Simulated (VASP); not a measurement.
A run of VASP 6.6.1:

The input POSCAR:

```
ZrN2
1.0
    1.8417615006      1.0633415875      3.0078974070
   -1.8417615006      1.0633415875      3.0078974070
    0.0000000000     -2.1266829069      3.0078975018
Zr N
1 2
Direct
    0.5000000000      0.5000000000      0.5000000000
    0.2500114507      0.2500114507      0.2500114507
    0.7499885493      0.7499885493      0.7499885493
```

Contents of INCAR.step1:

```
SYSTEM = ZrN2
ALGO = Normal ; EDIFF = 1E-5
ENCUT = 660 ; GGA = PE
GGA_COMPAT = .False. ; ISMEAR = -1
LASPH = .True. ; LCHARG = .False.
LREAL = .False. ; LWAVE = .True.
NBANDS = 18 ; NELM = 120
PREC = Accurate ; SIGMA = 0.05
```

INCAR.step2

```
SYSTEM = ZrN2
ALGO = Normal ; EDIFF = 1E-6
ENCUT = 660 ; GGA_COMPAT = .False.
ISIF = 2 ; ISMEAR = -1
ISTART = 1 ; LASPH = .True.
LCHARG = .True. ; LELF = .True.
LMIXTAU = .True. ; LREAL = .False.
LVHAR = .True. ; LWAVE = .False.
METAGGA = R2SCAN ; NBANDS = 18
NELM = 120 ; PREC = Accurate
SIGMA = 0.05
```

The input KPOINTS:

```
k-points
0
Gamma
  8 8 8
  0 0 0
```

Potentials or basis: VASP PAW PBE potentials, release 64 (Zr_sv, N).

Launch:

```console
$ cat potpaw_PBE.64/Zr_sv/POTCAR potpaw_PBE.64/N/POTCAR > POTCAR
$ cp INCAR.step1 INCAR
$ mpirun -np 1 vasp_std > vasp.out
$ cp INCAR.step2 INCAR
$ mpirun -np 1 vasp_std > vasp.out
```

Hardware: 1 thread of Oxide Virtual Turin-like Processor, with other jobs on the host.

**Question.** How long does it take, and how much memory?

**Answer.** It took 3.7 min on 1 thread of Oxide Virtual Turin-like Processor, on a shared host, peak memory 0.19 GiB. Counts: k points 65.
